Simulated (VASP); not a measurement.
# BaTiO3 (P4mm) in VASP: electric field gradients with PBE

Aim: the electric field gradients of BaTiO3 with PBE.

Everything below comes from runs of VASP 6.6.1. Logs are shortened: lines on timing, memory, paths and dates and some standing lists are left out, and cuts for length are marked.

**1. The cell of the first run**

The structure is tetragonal, space group P4mm (No. 99). Conventional cell: a = 4.000 Å, b = 4.000 Å, c = 4.018 Å, α = 90.00°, β = 90.00°, γ = 90.00°. Ba (site symmetry 4mm) has 12 O at 2.79 to 2.88 Å and 8 Ti at 3.45 to 3.49 Å within 3.7 Å. Ti (site symmetry 4mm) has 6 O at 1.89 to 2.13 Å within 2.5 Å. O (site symmetry 4mm) has 2 Ti at 1.89 to 2.13 Å within 2.5 Å. Within 2.9 Å of O (site symmetry 2mm) lie 2 Ti at 2.00 Å and 4 Ba at 2.79 to 2.88 Å and 8 O at 2.83 to 2.84 Å.

**2. Electric field gradients, PBE**

INCAR

```
SYSTEM = BaTiO3
PREC     = Accurate       ! precision mode
ENCUT    = 520            ! plane-wave cutoff, eV
EDIFF    = 1E-8           ! SCF threshold, eV
ISMEAR   = -1             ! smearing method
SIGMA    = 0.02           ! smearing width, eV
LREAL    = .False.        ! projectors in reciprocal space
LASPH    = .True.         ! aspherical terms in the spheres
NELM     = 120            ! most SCF steps
ALGO     = Normal         ! electronic algorithm
ISIF     = 2              ! what is computed and relaxed
LWAVE    = .False.        ! write WAVECAR
LCHARG   = .False.        ! write CHGCAR
GGA      = PE             ! functional
LEFG     = .True.       
NBANDS   = 28             ! bands
GGA_COMPAT= .False.
```

KPOINTS

```
regular mesh
0
Gamma
  6 6 6
  0 0 0
```

POSCAR

```
BaTiO3
1.0
    3.9998000000      0.0000000000      0.0000000000
    0.0000000000      3.9998000000      0.0000000000
    0.0000000000      0.0000000000      4.0180000000
Ba Ti O
1 1 3
Direct
    0.0000000000      0.0000000000      0.0000000000
    0.5000000000      0.5000000000      0.4900000000
    0.5000000000      0.5000000000      0.0190000000
    0.5000000000      0.0000000000      0.5170000000
    0.0000000000      0.5000000000      0.5170000000
```

Potentials or basis: VASP PAW PBE potentials, release 64 (Ba_sv, Ti_sv, O).

Command:

```
$ cat potpaw_PBE.64/Ba_sv/POTCAR potpaw_PBE.64/Ti_sv/POTCAR potpaw_PBE.64/O/POTCAR > POTCAR
$ mpirun -np 1 vasp_std > vasp.out
```

OUTCAR:

```text
SYSTEM = BaTiO3
   PREC = Accurate
   ENCUT = 520
   EDIFF = 1E-8
   ISMEAR = -1
   LREAL = .False.
   LASPH = .True.
   NELM = 120
   ISIF = 2
   GGA = PE

 ion  position               nearest neighbor table
   1  0.000  0.000  0.000-   4 2.79   5 2.79   5 2.79   4 2.79   3 2.83   3 2.83   3 2.83   3 2.83
                             4 2.88   5 2.88   5 2.88   4 2.88   2 3.45   2 3.45   2 3.45   2 3.45
   2  0.500  0.500  0.490-   3 1.89   4 2.00   5 2.00   4 2.00   5 2.00   3 2.13   1 3.45   1 3.45
                             1 3.45   1 3.45   1 3.49   1 3.49   1 3.49   1 3.49
   3  0.500  0.500  0.019-   2 1.89   2 2.13   1 2.83   1 2.83   1 2.83   1 2.83
   4  0.500  0.000  0.517-   2 2.00   2 2.00   1 2.79   1 2.79   1 2.88   1 2.88
   5  0.000  0.500  0.517-   2 2.00   2 2.00   1 2.79   1 2.79   1 2.88   1 2.88

  LATTYP: Found a simple tetragonal cell.
 ALAT       =     3.9998000000
 C/A-ratio  =     1.0045502275

  Lattice vectors:

 A1 = (   3.9998000000,   0.0000000000,   0.0000000000)
 A2 = (   0.0000000000,   3.9998000000,   0.0000000000)
 A3 = (   0.0000000000,   0.0000000000,   4.0180000000)

Analysis of symmetry for initial positions (statically):
=====================================================================
 Subroutine PRICEL returns:
 Original cell was already a primitive cell.

 Routine SETGRP: Setting up the symmetry group for a
 simple tetragonal supercell.

 Subroutine GETGRP returns: Found  8 space group operations
 (whereof  8 operations were pure point group operations)
 out of a pool of 16 trial point group operations.

The static configuration has the point symmetry C_4v.

Analysis of symmetry for dynamics (positions and initial velocities):
=====================================================================
 Subroutine PRICEL returns:
 Original cell was already a primitive cell.

 Routine SETGRP: Setting up the symmetry group for a
 simple tetragonal supercell.

 Subroutine GETGRP returns: Found  8 space group operations
 (whereof  8 operations were pure point group operations)
 out of a pool of 16 trial point group operations.

The dynamic configuration has the point symmetry C_4v.

 Subroutine INISYM returns: Found  8 space group operations
 (whereof  8 operations are pure point group operations),
 and found     1 'primitive' translations

----------------------------------------------------------------------------------------

                                     Primitive cell

  volume of cell :      64.2816

  direct lattice vectors                    reciprocal lattice vectors
     3.999800000  0.000000000  0.000000000     0.250012501  0.000000000  0.000000000
     0.000000000  3.999800000  0.000000000     0.000000000  0.250012501  0.000000000
     0.000000000  0.000000000  4.018000000     0.000000000  0.000000000  0.248880040

  length of vectors
     3.999800000  3.999800000  4.018000000     0.250012501  0.250012501  0.248880040

  position of ions in fractional coordinates (direct lattice)
     0.000000000  0.000000000  0.000000000
     0.500000000  0.500000000  0.490000000
     0.500000000  0.500000000  0.019000000
     0.500000000  0.000000000  0.517000000
     0.000000000  0.500000000  0.517000000

  ion indices of the primitive-cell ions
   primitive index   ion index
                 1           1
                 2           2
                 3           3
                 4           4
                 5           5

----------------------------------------------------------------------------------------

 KPOINTS: regular mesh

Automatic generation of k-mesh.
 Grid dimensions read from file:
 generate k-points for:    6    6    6

 Generating k-lattice:
[... 45 lines left out ...]
   number of dos      NEDOS =    301   number of ions     NIONS =      5
   total plane-waves  NPLWV =  27000
   dimension x,y,z NGX =    30 NGY =   30 NGZ =   30
   dimension x,y,z NGXF=    60 NGYF=   60 NGZF=   60
   ions per type =               1   1   3
   NGX,Y,Z   is equivalent  to a cutoff of  12.47, 12.47, 12.41 a.u.
   NGXF,Y,Z  is equivalent  to a cutoff of  24.94, 24.94, 24.83 a.u.
 SYSTEM =  BaTiO3
   PREC   = accura    normal or accurate (medium, high low for compatibility)
   ISTART =      0    job   : 0-new  1-cont  2-samecut
   ICHARG =      2    charge: 1-file 2-atom 10-const
   ISPIN  =      1    spin polarized calculation?
   LNONCOLLINEAR =      F non collinear calculations
   LSORBIT =      F    spin-orbit coupling
   LASPH  =      T    aspherical Exc in radial PAW
   ENCUT  =  520.0 eV  38.22 Ry    6.18 a.u.   7.44  7.44  7.47*2*pi/ulx,y,z
   NELM   =    120;   NELMIN=  2; NELMDL= -5     # of ELM steps
   EDIFF  = 0.1E-07   stopping-criterion for ELM
   LREAL  =      F    real-space projection
   EDIFFG = 0.1E-06   stopping-criterion for IOM
   NSW    =      0    number of steps for IOM
   IBRION =     -1    ionic relax: 0-MD 1-quasi-New 2-CG
   NFREE  =      0    steps in history (QN), initial steepest desc. (CG)
   ISIF   =      2    stress and relaxation
   ISYM   =      2    0-nonsym 1-usesym 2-fastsym
   POTIM  = 0.5000    time-step for ionic-motion
   TEBEG  =    0.0;   TEEND  =   0.0 temperature during run
   PSTRESS=    0.0 pullay stress
   NELECT =      40.0000    total number of electrons
   NUPDOWN=      -1.0000    fix difference up-down
   EMIN   =  10.00;   EMAX   =-10.00  energy-range for DOS
   EFERMI =   0.00;   METHOD = LEGACY
   ISMEAR =    -1;   SIGMA  =   0.02  broadening in eV -4-tet -1-fermi 0-gaus
   EFERMI_NEDOS =   21; number of points for ismear=-14 and -15
   IALGO  =     38    algorithm
   IMIX   =      4    mixing-type and parameters
     AMIX     =   0.40;   BMIX     =  1.00
     AMIX_MAG =   1.60;   BMIX_MAG =  1.00
  volume/ion in A,a.u.               =      12.86        86.76
  Fermi-wavevector in a.u.,A,eV,Ry     =   1.397653  2.641181 26.578078  1.953434
  Thomas-Fermi vector in A             =   2.520888
   LORBIT       =      0    0 simple, 1 ext, 2 COOP (PROOUT), +10 PAW based schemes
   GGA     = PE    functional components
   LHFCALC =     F    Hartree Fock is set to
   AEXX    =    0.0000 exact exchange contribution
   IVDW    =     0    specifies the selected vdW correction
   LEPSILON=     F    determine dielectric tensor
   LRPA    =     F    only Hartree local field effects (RPA)
 non-spin polarized calculation
  energy-cutoff  :      520.00
  volume of cell :       64.28
 maximum number of plane-waves:      1751
 NGX is ok and might be reduce to    30

 number of electron      39.9999977 magnetization

 Free energy of the ion-electron system (eV)
  ---------------------------------------------------
  ext. energy  EPLUGINS =         0.00000000
  ---------------------------------------------------
  free energy    TOTEN  =       -39.98205926 eV

  energy without entropy =      -39.98205926  energy(sigma->0) =      -39.98205926

 E-fermi :   4.3320     XC(G=0): -11.2422

 val. band max:        3.8480312057   @ k =   0.5000   0.5000   0.5000
 cond. band min:       5.6184757260   @ k =   0.0000   0.0000   0.0000
 fundamental gap:      1.7704445203
 Fermi energy:         4.3320174945

 k-point     1 :       0.0000    0.0000    0.0000
  band No.  band energies     occupation
      1     -52.7548      2.00000
      2     -28.9957      2.00000
      3     -28.9659      2.00000
      4     -28.9659      2.00000
      5     -21.0129      2.00000
      6     -13.0749      2.00000
[... 733 lines left out ...]
     27      11.9731      0.00000
     28      13.2604      0.00000

 [... further k-points ...]
[... 5 lines left out ...]
  --------------------------------------------------------------------------------------
  -------------------------------------------------------------------------------------
  Total        1.5639661      1.5639661      1.9411687      0.0000000      0.0000000      0.0000000
  in kB       38.9808612     38.9808612     48.3823956      0.0000000      0.0000000      0.0000000
  external PRESSURE =      42.1147060 kB  Pullay stress =       0.0000000 kB

 VOLUME and BASIS-vectors are now :
 -----------------------------------------------------------------------------
  energy-cutoff  :      520.00
  volume of cell :       64.28
      direct lattice vectors                 reciprocal lattice vectors
     3.999800000  0.000000000  0.000000000     0.250012501  0.000000000  0.000000000
     0.000000000  3.999800000  0.000000000     0.000000000  0.250012501  0.000000000
     0.000000000  0.000000000  4.018000000     0.000000000  0.000000000  0.248880040

 POSITION                                       TOTAL-FORCE (eV/Angst)
 -----------------------------------------------------------------------------------
      0.00000      0.00000      0.00000        -0.000000      0.000000      0.075379
      1.99990      1.99990      1.96882        -0.000000     -0.000000     -0.117416
      1.99990      1.99990      0.07634        -0.000000      0.000000      0.274674
      1.99990      0.00000      2.07731        -0.000000      0.000000     -0.116318
      0.00000      1.99990      2.07731         0.000000      0.000000     -0.116318
 -----------------------------------------------------------------------------------
    total drift:                                0.000000      0.000000      0.000163

  FREE ENERGIE OF THE ION-ELECTRON SYSTEM (eV)
  ---------------------------------------------------
  free  energy   TOTEN  =       -39.9820592586 eV

  energy  without entropy=      -39.9820592586  energy(sigma->0) =      -39.98205926

 Electric field gradients (V/A^2)
---------------------------------------------------------------------
 ion       V_xx      V_yy      V_zz      V_xy      V_xz      V_yz
---------------------------------------------------------------------
   1       1.243     1.243    -2.486    -0.000     0.000     0.000
   2       0.110     0.110    -0.221    -0.000    -0.000     0.000
   3      -9.553    -9.553    19.106    -0.000    -0.000    -0.000
   4     -13.071    26.605   -13.535    -0.000     0.000     0.000
   5      26.605   -13.071   -13.535     0.000    -0.000     0.000
---------------------------------------------------------------------

 Electric field gradients after diagonalization (V/A^2)
 (convention: |V_zz| > |V_xx| > |V_yy|)
----------------------------------------------------------------------
 ion       V_xx      V_yy      V_zz     asymmetry (V_yy - V_xx)/ V_zz
----------------------------------------------------------------------
   1       1.243     1.243    -2.486       0.000
   2       0.110     0.110    -0.221       0.000
   3      -9.553    -9.553    19.106       0.000
   4     -13.535   -13.071    26.605       0.017
   5     -13.535   -13.071    26.605       0.017
----------------------------------------------------------------------

           NMR quadrupolar parameters

 Cq : quadrupolar parameter    Cq=e*Q*V_zz/h
 eta: asymmetry parameters     (V_yy - V_xx)/ V_zz
 Q  : nuclear electric quadrupole moment in mb (millibarn)
----------------------------------------------------------------------
 ion       Cq(MHz)       eta       Q (mb)
----------------------------------------------------------------------
   1      -0.006       0.000       1.000
   2      -0.001       0.000       1.000
   3       0.046       0.000       1.000
   4       0.064       0.017       1.000
   5       0.064       0.017       1.000
----------------------------------------------------------------------
```

Run time: 1.9 min. Hardware: 1 thread of Intel Xeon (Emerald Rapids), shared host; peak memory 0.22 GiB.

What came out:

| Item | Value |
| --- | --- |
| Free energy | -39.9821 eV |
| Pressure | 4.2 GPa |
| Largest force | 0.275 eV/Å |
| Band gap on the k mesh | 1.77 eV (least direct gap 2.06 eV) |
| Largest electric field gradient by atom | Ba -2.5; Ti -0.2; O +19.1, +26.6 (each value once) V/Å² |

Forces in eV/Å, atoms in the order of the input:
```
Ba   0.000  0.000  0.075
Ti   0.000  0.000 -0.117
O    0.000  0.000  0.275
O    0.000  0.000 -0.116
O    0.000  0.000 -0.116
```

Stress tensor (GPa, compression positive):
```
3.90 0.00 0.00
0.00 3.90 0.00
0.00 0.00 4.84
```

Electric field gradients, principal values (V/Å²):
```tsv
atom	least	middle	greatest (by size)
1 Ba	1.243	1.243	-2.486
2 Ti	0.110	0.110	-0.221
3 O	-9.553	-9.553	19.106
4 O	-13.071	-13.535	26.605
5 O	-13.071	-13.535	26.605
```

Caveat: the cell stands under pressure; without QUAD_EFG the Cq values of the log hold for a quadrupole moment of 1 mb, not for the nuclei; spin-orbit coupling is left out, which moves the levels of the heavy elements.
